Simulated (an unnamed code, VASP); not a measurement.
**AgB2: VASP beside the unnamed code**

```
Ag B
1.0
     3.00000    0.00000    0.00000
    -1.50000    2.59808    0.00000
     0.00000    0.00000    3.24000
Ag B
1 2
Direct
  0.00000 0.00000 0.00000
  0.33333 0.66667 0.50000
  0.66667 0.33333 0.50000
```

Alike in both runs: task relaxation of cell and atoms; functional PBE; k mesh 14 × 14 × 11; occupations fermi-dirac, width 0.05 eV; no spin polarisation.

|  | VASP | unnamed code |
| --- | --- | --- |
| version | VASP 6.6.1 | unnamed code |
| potentials or method | VASP PAW PBE potentials, release 64 (Ag, B) | PAW with the unnamed code's default frozen-core files, scalar-relativistic |
| plane-wave cutoff (eV) | 600 | 420 |
| valence electrons in the cell | 17 | 25 |

```csv
,VASP,unnamed code,unnamed code less VASP
relaxed volume (Å³/atom),10.69,10.70,+0.010
relaxed length of the cell vector where the two differ most in proportion (Å),4.059,4.063,+0.0032
```

VASP's potentials hold 17 valence electrons a cell and the unnamed code's 25, so a difference there can come from the potentials and not from the codes.

Noted on VASP's run: the volume moved by over 15 %.

How long it took:

- unnamed code: 44 s of wall time on 1 thread of an Arm Neoverse V1, started by `dft run input.yaml --threads 1 --pin off --max-ram 3072MiB --backend cpu --events-out ev --progress --plain --runs-dir out`.

Each run was timed once on a host shared with other jobs, which can slow it. The unnamed code's time covers its whole relaxation, of 12 steps. The unnamed code was a development build.
